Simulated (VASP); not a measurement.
# MnB6 (C2/m) in VASP: single point with PBE

Aim: the single point of MnB6 with PBE.

Program: VASP 6.6.1. These are calculated values, not measurements. Logs are shortened: lines on timing, memory, paths and dates and some standing lists are left out, and cuts for length are marked.

## (1) The cell of the first run

The structure is monoclinic, space group C2/m (No. 12). The conventional cell has a = 5.910 Å, b = 4.887 Å, c = 3.602 Å, α = 90.00°, β = 90.54°, γ = 90.00°. Mn (site symmetry 2/m) has 12 B at 2.06 to 2.21 Å within 2.7 Å. Within 2.3 Å of B (site symmetry 1) lie 5 B at 1.71 to 1.92 Å and 2 Mn at 2.06 to 2.21 Å. Within 2.3 Å of B (site symmetry 2) lie 5 B at 1.71 to 2.09 Å and 2 Mn at 2.08 Å.

## (2) Single point, PBE

File INCAR:

```
SYSTEM = MnB6
PREC = Accurate ; ENCUT = 500
EDIFF = 1E-6 ; ISMEAR = 0
SIGMA = 0.1 ; LREAL = .False.
LASPH = .True. ; NELM = 120
ALGO = Normal ; ISIF = 2
LWAVE = .False. ; LCHARG = .False.
GGA = PE ; NBANDS = 24
GGA_COMPAT = .False.
```

File KPOINTS:

```
regular mesh
0
Gamma
  4 4 6
  0 0 0
```

File POSCAR:

```
MnB6
1.0
    2.9550033822     -2.4434082438      0.0000000000
    2.9550033822      2.4434082438      0.0000000000
   -0.0341035185      0.0000000000      3.6020947544
Mn B
1 6
Direct
    0.0000000000      0.0000000000      0.0000000000
    0.4623514202      0.0779856046      0.7530874786
    0.9220143954      0.5376485798      0.2469125214
    0.5376485798      0.9220143954      0.2469125214
    0.0779856046      0.4623514202      0.7530874786
    0.2139862379      0.7860137621      0.5000000000
    0.7860137621      0.2139862379      0.5000000000
```

Potentials or basis: VASP PAW PBE potentials, release 64 (Mn_pv, B).

Command:

```sh
> cat potpaw_PBE.64/Mn_pv/POTCAR potpaw_PBE.64/B/POTCAR > POTCAR
> mpirun -np 1 vasp_std > vasp.out
```

OUTCAR:

```text
SYSTEM = MnB6
   PREC = Accurate
   ENCUT = 500
   EDIFF = 1E-6
   ISMEAR = 0
   LREAL = .False.
   LASPH = .True.
   NELM = 120
   ISIF = 2
   GGA = PE

 ion  position               nearest neighbor table
   1  0.000  0.000  0.000-   2 2.06   3 2.06   4 2.06   5 2.06   6 2.08   7 2.08   6 2.08   7 2.08
                             4 2.21   3 2.21   5 2.21   2 2.21
   2  0.462  0.078  0.753-   7 1.71   6 1.83   5 1.88   4 1.88   4 1.92   1 2.06   1 2.21
   3  0.922  0.538  0.247-   7 1.71   6 1.83   4 1.88   5 1.88   5 1.92   1 2.06   1 2.21
   4  0.538  0.922  0.247-   6 1.71   7 1.83   3 1.88   2 1.88   2 1.92   1 2.06   1 2.21
   5  0.078  0.462  0.753-   6 1.71   7 1.83   2 1.88   3 1.88   3 1.92   1 2.06   1 2.21
   6  0.214  0.786  0.500-   4 1.71   5 1.71   2 1.83   3 1.83   1 2.08   1 2.08   7 2.09
   7  0.786  0.214  0.500-   2 1.71   3 1.71   4 1.83   5 1.83   1 2.08   1 2.08   6 2.09

  LATTYP: Found a base centered monoclinic cell.
 ALAT       =     5.9100067644
 B/A-ratio  =     0.8268715557
 C/A-ratio  =     0.6095181165
 COS(beta)  =    -0.0094672663

  Lattice vectors:

 A1 = (   2.9550033822,  -2.4434082438,   0.0000000000)
 A2 = (   2.9550033822,   2.4434082438,   0.0000000000)
 A3 = (  -0.0341035185,   0.0000000000,   3.6020947544)

Analysis of symmetry for initial positions (statically):
=====================================================================
 Subroutine PRICEL returns:
 Original cell was already a primitive cell.

 Routine SETGRP: Setting up the symmetry group for a
 base centered monoclinic supercell.

 Subroutine GETGRP returns: Found  4 space group operations
 (whereof  4 operations were pure point group operations)
 out of a pool of  4 trial point group operations.

The static configuration has the point symmetry C_2h.

Analysis of symmetry for dynamics (positions and initial velocities):
=====================================================================
 Subroutine PRICEL returns:
 Original cell was already a primitive cell.

 Routine SETGRP: Setting up the symmetry group for a
 base centered monoclinic supercell.

 Subroutine GETGRP returns: Found  4 space group operations
 (whereof  4 operations were pure point group operations)
 out of a pool of  4 trial point group operations.

The dynamic configuration has the point symmetry C_2h.

 Subroutine INISYM returns: Found  4 space group operations
 (whereof  4 operations are pure point group operations),
 and found     1 'primitive' translations

----------------------------------------------------------------------------------------

                                     Primitive cell

  volume of cell :      52.0163

  direct lattice vectors                    reciprocal lattice vectors
     2.955003382 -2.443408244  0.000000000     0.169204544 -0.204632198  0.001601976
     2.955003382  2.443408244  0.000000000     0.169204544  0.204632198  0.001601976
    -0.034103518  0.000000000  3.602094754     0.000000000  0.000000000  0.277616239

  length of vectors
     3.834356378  3.834356378  3.602256192     0.265531694  0.265531694  0.277616239

  position of ions in fractional coordinates (direct lattice)
     0.000000000  0.000000000  0.000000000
     0.462351420  0.077985605  0.753087479
     0.922014395  0.537648580  0.246912521
     0.537648580  0.922014395  0.246912521
     0.077985605  0.462351420  0.753087479
     0.213986238  0.786013762  0.500000000
     0.786013762  0.213986238  0.500000000

  ion indices of the primitive-cell ions
   primitive index   ion index
                 1           1
                 2           2
                 3           3
                 4           4
                 5           5
                 6           6
                 7           7

----------------------------------------------------------------------------------------

 KPOINTS: regular mesh

Automatic generation of k-mesh.
 Grid dimensions read from file:
 generate k-points for:    4    4    6

 Generating k-lattice:

  Cartesian coordinates                     Fractional coordinates (reciprocal lattice)
     0.042301136 -0.051158050  0.000400494     0.250000000 -0.000000000  0.000000000
     0.042301136  0.051158050  0.000400494    -0.000000000  0.250000000  0.000000000
     0.000000000  0.000000000  0.046269373     0.000000000  0.000000000  0.166666667

  Length of vectors
     0.066382924  0.066382924  0.046269373

  Shift w.r.t. Gamma in fractional coordinates (k-lattice)
     0.000000000  0.000000000  0.000000000

 Subroutine IBZKPT returns following result:
 ===========================================

 Found     34 irreducible k-points:

 Following reciprocal coordinates:
            Coordinates               Weight
  0.000000  0.000000  0.000000      1.000000
  0.250000 -0.000000  0.000000      4.000000
  0.500000 -0.000000  0.000000      2.000000
  0.250000  0.250000  0.000000      2.000000
  0.500000  0.250000 -0.000000      4.000000
 -0.250000  0.250000  0.000000      2.000000
[... 16 lines left out ...]
  0.500000  0.250000  0.333333      4.000000
 -0.250000  0.250000  0.333333      4.000000
 [... further k-points ...]
   k-points           NKPTS =     34   k-points in BZ     NKDIM =     34   number of bands    NBANDS=     24
   number of dos      NEDOS =    301   number of ions     NIONS =      7
   total plane-waves  NPLWV =  21952
   dimension x,y,z NGX =    28 NGY =   28 NGZ =   28
   dimension x,y,z NGXF=    56 NGYF=   56 NGZF=   56
   ions per type =               1   6
   NGX,Y,Z   is equivalent  to a cutoff of  12.14, 12.14, 12.92 a.u.
   NGXF,Y,Z  is equivalent  to a cutoff of  24.28, 24.28, 25.84 a.u.
 SYSTEM =  MnB6
   PREC   = accura    normal or accurate (medium, high low for compatibility)
   ISTART =      0    job   : 0-new  1-cont  2-samecut
   ICHARG =      2    charge: 1-file 2-atom 10-const
   ISPIN  =      1    spin polarized calculation?
   LNONCOLLINEAR =      F non collinear calculations
   LSORBIT =      F    spin-orbit coupling
   LASPH  =      T    aspherical Exc in radial PAW
   ENCUT  =  500.0 eV  36.75 Ry    6.06 a.u.   6.99  6.99  6.57*2*pi/ulx,y,z
   NELM   =    120;   NELMIN=  2; NELMDL= -5     # of ELM steps
   EDIFF  = 0.1E-05   stopping-criterion for ELM
   LREAL  =      F    real-space projection
   EDIFFG = 0.1E-04   stopping-criterion for IOM
   NSW    =      0    number of steps for IOM
   IBRION =     -1    ionic relax: 0-MD 1-quasi-New 2-CG
   NFREE  =      0    steps in history (QN), initial steepest desc. (CG)
   ISIF   =      2    stress and relaxation
   ISYM   =      2    0-nonsym 1-usesym 2-fastsym
   POTIM  = 0.5000    time-step for ionic-motion
   TEBEG  =    0.0;   TEEND  =   0.0 temperature during run
   PSTRESS=    0.0 pullay stress
   NELECT =      31.0000    total number of electrons
   NUPDOWN=      -1.0000    fix difference up-down
   EMIN   =  10.00;   EMAX   =-10.00  energy-range for DOS
   EFERMI =   0.00;   METHOD = LEGACY
   ISMEAR =     0;   SIGMA  =   0.10  broadening in eV -4-tet -1-fermi 0-gaus
   EFERMI_NEDOS =   21; number of points for ismear=-14 and -15
   IALGO  =     38    algorithm
   IMIX   =      4    mixing-type and parameters
     AMIX     =   0.40;   BMIX     =  1.00
     AMIX_MAG =   1.60;   BMIX_MAG =  1.00
  volume/ion in A,a.u.               =       7.43        50.15
  Fermi-wavevector in a.u.,A,eV,Ry     =   1.377682  2.603442 25.823966  1.898008
  Thomas-Fermi vector in A             =   2.502813
   LORBIT       =      0    0 simple, 1 ext, 2 COOP (PROOUT), +10 PAW based schemes
   GGA     = PE    functional components
   LHFCALC =     F    Hartree Fock is set to
   AEXX    =    0.0000 exact exchange contribution
   IVDW    =     0    specifies the selected vdW correction
   LEPSILON=     F    determine dielectric tensor
   LRPA    =     F    only Hartree local field effects (RPA)
 non-spin polarized calculation
 Gauss-broadening in eV      SIGMA  =   0.10
  energy-cutoff  :      500.00
  volume of cell :       52.02
 maximum number of plane-waves:      1333
   NGX = 13   NGY = 13   NGZ = 13

 number of electron      31.0000013 magnetization

 Free energy of the ion-electron system (eV)
  ---------------------------------------------------
  ext. energy  EPLUGINS =         0.00000000
  ---------------------------------------------------
  free energy    TOTEN  =       -49.65477461 eV

  energy without entropy =      -49.64744941  energy(sigma->0) =      -49.65111201

 E-fermi :   7.7536     XC(G=0): -12.3310

 val. band max:        7.6983329674   @ k =   0.5000   0.2500   0.5000
 cond. band min:       7.8282787954   @ k =   0.5000  -0.0000   0.0000
 fundamental gap:      0.1299458280
 Fermi energy:         7.7536223649

 k-point     1 :       0.0000    0.0000    0.0000
  band No.  band energies     occupation
      1     -40.6854      2.00000
      2     -40.5111      2.00000
      3     -40.2790      2.00000
      4      -7.4598      2.00000
      5      -1.5741      2.00000
      6       0.2465      2.00000
[... 16 lines left out ...]
     23      14.2241      0.00000
     24      15.7982      0.00000

 k-point     2 :       0.2500   -0.0000    0.0000
  band No.  band energies     occupation
      1     -40.6862      2.00000
      2     -40.5118      2.00000
      3     -40.2793      2.00000
      4      -6.9466      2.00000
      5      -3.0703      2.00000
      6      -0.0835      2.00000
[... 16 lines left out ...]
     23      14.7413      0.00000
     24      15.5165      0.00000

 k-point     3 :       0.5000   -0.0000    0.0000
  band No.  band energies     occupation
      1     -40.6871      2.00000
      2     -40.5126      2.00000
      3     -40.2796      2.00000
      4      -5.7853      2.00000
      5      -4.9647      2.00000
      6       0.1068      2.00000
[... 16 lines left out ...]
     23      14.9525      0.00000
     24      16.2820      0.00000

 k-point     4 :       0.2500    0.2500    0.0000
  band No.  band energies     occupation
      1     -40.6871      2.00000
      2     -40.5124      2.00000
      3     -40.2796      2.00000
      4      -6.6369      2.00000
      5      -2.5612      2.00000
      6      -1.2489      2.00000
[... 16 lines left out ...]
     23      13.8965      0.00000
     24      15.3208      0.00000

 k-point     5 :       0.5000    0.2500   -0.0000
  band No.  band energies     occupation
      1     -40.6879      2.00000
      2     -40.5132      2.00000
      3     -40.2799      2.00000
      4      -5.4387      2.00000
      5      -4.3877      2.00000
      6      -1.9553      2.00000
[... 16 lines left out ...]
     23      14.4663      0.00000
     24      15.8108      0.00000

 k-point     6 :      -0.2500    0.2500    0.0000
  band No.  band energies     occupation
      1     -40.6871      2.00000
      2     -40.5126      2.00000
      3     -40.2796      2.00000
      4      -6.2375      2.00000
      5      -3.6168      2.00000
      6      -2.1602      2.00000
[... 16 lines left out ...]
     23      15.1801      0.00000
     24      15.3162      0.00000
[... 379 lines left out ...]
 k-point    21 :      -0.2500    0.0000    0.3333
  band No.  band energies     occupation
      1     -40.6878      2.00000
      2     -40.5118      2.00000
      3     -40.2846      2.00000
      4      -6.0519      2.00000
      5      -2.7433      2.00000
      6      -2.0497      2.00000
[... 16 lines left out ...]
     23      14.7065      0.00000
     24      15.4926      0.00000

 k-point    22 :       0.2500    0.2500    0.3333
  band No.  band energies     occupation
      1     -40.6887      2.00000
      2     -40.5125      2.00000
      3     -40.2849      2.00000
      4      -5.7832      2.00000
      5      -2.1447      2.00000
      6      -2.1084      2.00000
[... 16 lines left out ...]
     23      14.9340      0.00000
     24      16.8919      0.00000

 k-point    23 :       0.5000    0.2500    0.3333
  band No.  band energies     occupation
      1     -40.6895      2.00000
      2     -40.5132      2.00000
      3     -40.2852      2.00000
      4      -4.6581      2.00000
      5      -3.7451      2.00000
      6      -1.3634      2.00000
[... 16 lines left out ...]
     23      15.4449      0.00000
     24      16.6905      0.00000

 k-point    24 :      -0.2500    0.2500    0.3333
  band No.  band energies     occupation
      1     -40.6886      2.00000
      2     -40.5126      2.00000
      3     -40.2849      2.00000
      4      -5.3803      2.00000
      5      -3.1107      2.00000
      6      -1.5590      2.00000
[... 16 lines left out ...]
     23      14.5259      0.00000
     24      14.5847      0.00000

 [... further k-points ...]

------------------------ aborting loop because EDIFF is reached ----------------------------------------

  FORCE on cell =-STRESS in cart. coord.  units (eV):
  Direction    XX          YY          ZZ          XY          YZ          ZX
  --------------------------------------------------------------------------------------
  -------------------------------------------------------------------------------------
  Total       -0.0827858      0.0008720      0.0666989      0.0000000      0.0000000      0.0648835
  in kB       -2.5499252      0.0268600      2.0544240      0.0000000      0.0000000      1.9985073
  external PRESSURE =      -0.1562138 kB  Pullay stress =       0.0000000 kB

 VOLUME and BASIS-vectors are now :
 -----------------------------------------------------------------------------
  energy-cutoff  :      500.00
  volume of cell :       52.02
      direct lattice vectors                 reciprocal lattice vectors
     2.955003382 -2.443408244  0.000000000     0.169204544 -0.204632198  0.001601976
     2.955003382  2.443408244  0.000000000     0.169204544  0.204632198  0.001601976
    -0.034103518  0.000000000  3.602094754     0.000000000  0.000000000  0.277616239

 POSITION                                       TOTAL-FORCE (eV/Angst)
 -----------------------------------------------------------------------------------
      0.00000      0.00000      0.00000        -0.000000     -0.000000      0.000000
      1.57101     -0.93916      2.71269        -0.037310     -0.043704      0.020579
      4.30489     -0.93916      0.88940         0.037310     -0.043704     -0.020579
      4.30489      0.93916      0.88940         0.037310      0.043704     -0.020579
      1.57101      0.93916      2.71269        -0.037310      0.043704      0.020579
      2.93795      1.39770      1.80105        -0.000000      0.078601      0.000000
      2.93795     -1.39770      1.80105        -0.000000     -0.078601      0.000000
 -----------------------------------------------------------------------------------
    total drift:                               -0.000000      0.000000      0.000000

  FREE ENERGIE OF THE ION-ELECTRON SYSTEM (eV)
  ---------------------------------------------------
  free  energy   TOTEN  =       -49.6547746087 eV

  energy  without entropy=      -49.6474494053  energy(sigma->0) =      -49.65111201
```

Run time: 29 s. Hardware: 1 thread of Intel Xeon 8481C, shared host; peak memory 0.17 GiB.

What came out:

| Item | Value |
| --- | --- |
| Free energy | -49.6548 eV |
| Pressure | 0.0 GPa |
| Largest force | 0.079 eV/Å |
| Band gap on the k mesh | zero (an odd number of electrons rules out a gap without spin polarisation) |

Forces on the atoms (eV/Å):
```
Mn   0.000  0.000  0.000
B   -0.037 -0.044  0.021
B    0.037 -0.044 -0.021
B    0.037  0.044 -0.021
B   -0.037  0.044  0.021
B    0.000  0.079  0.000
B    0.000 -0.079  0.000
```

Caveat: the k points lie up to 0.42 Å⁻¹ apart, too coarse for converged energies and pressures of a metal; an odd number of electrons without spin polarisation forces a metal; a magnetic or distorted state may lie lower; the run has no spin polarisation.

The gap in the log of VASP goes by the Fermi energy; the results here count the filled bands.